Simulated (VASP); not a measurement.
Wanted: the native input for a VASP 6.6.1 run.

```
Task                    : single point
Functional              : PBE
Potentials or basis     : VASP PAW PBE potentials, release 64 (B, Si, La)
Cutoff                  : 420 eV
k mesh                  : 9 × 9 × 9
Occupations             : fermi-dirac, width 0.1 eV
Spin                    : no spin polarisation
Dipole correction       : no
k mesh for the DOS      : 14 × 14 × 14
Occupations for the DOS : tetrahedron
Further INCAR settings  : ALGO = Normal; EDIFF = 1e-06
```

LaSi2B2:

```
B Si La
1.0
     0.00000    3.93503    0.00000
     3.93503    0.00000    0.00000
     1.96751    1.96751   -5.07469
B Si La
2 2 1
Cartesian
  1.9675 3.9350 -2.5373
  3.9350 1.9675 -2.5373
  1.9675 1.9675 -1.2078
  3.9350 3.9350 -3.8669
  0.0000 0.0000 0.0000
```

One way to write it, as run:

POSCAR

```
LaSi2B2
1.0
    0.0000000000      3.9350280000      0.0000000000
    3.9350280000      0.0000000000      0.0000000000
    1.9675140000      1.9675140000     -5.0746930000
B Si La
2 2 1
Direct
    0.7500000000      0.2500000000      0.5000000000
    0.2500000000      0.7500000000      0.5000000000
    0.3810000000      0.3810000000      0.2380000000
    0.6190000000      0.6190000000      0.7620000000
    0.0000000000      0.0000000000      0.0000000000
```

INCAR.step1

```
PREC = Accurate ; ENCUT = 420
EDIFF = 1E-6 ; ISMEAR = -1
SIGMA = 0.1 ; LREAL = False
LASPH = True ; NELM = 200
ALGO = Normal ; ISIF = 2
LWAVE = False ; LCHARG = True
LMAXMIX = 6 ; GGA = PE
NBANDS = 20 ; GGA_COMPAT = False
NEDOS = 2001 ; LORBIT = 11
```

KPOINTS.step1

```
Automatic mesh
0
Gamma
  9 9 9
```

INCAR.step2

```
PREC = Accurate ; ENCUT = 420
EDIFF = 1E-6 ; ISMEAR = -5
SIGMA = 0.1 ; LREAL = False
LASPH = True ; NELM = 200
ALGO = Normal ; ISIF = 2
LWAVE = False ; LCHARG = False
LMAXMIX = 6 ; GGA = PE
LORBIT = 11 ; NEDOS = 2001
ICHARG = 11 ; GGA_COMPAT = False
```

KPOINTS.step2

```
Automatic mesh
0
Gamma
  14 14 14
```

Potentials or basis: VASP PAW PBE potentials, release 64 (B, Si, La).

Launch:

```sh
$ cat potpaw_PBE.64/B/POTCAR potpaw_PBE.64/Si/POTCAR potpaw_PBE.64/La/POTCAR > POTCAR
$ cp INCAR.step1 INCAR
$ cp KPOINTS.step1 KPOINTS
$ mpirun -np 1 vasp_std > vasp.out
$ cp INCAR.step2 INCAR
$ cp KPOINTS.step2 KPOINTS
$ mpirun -np 1 vasp_std > vasp.out
```

Results of the run:

```json
{"Valence electrons inside the program's atomic spheres": "B 1.53; Si 1.60; La 8.70"}
```

Caveat: an odd number of electrons without spin polarisation forces a metal; a magnetic or distorted state may lie lower.

Wall time 4.8 min on 1 thread of Intel(R) Xeon(R) Processor (Emerald Rapids) (shared host), peak memory 0.42 GiB.
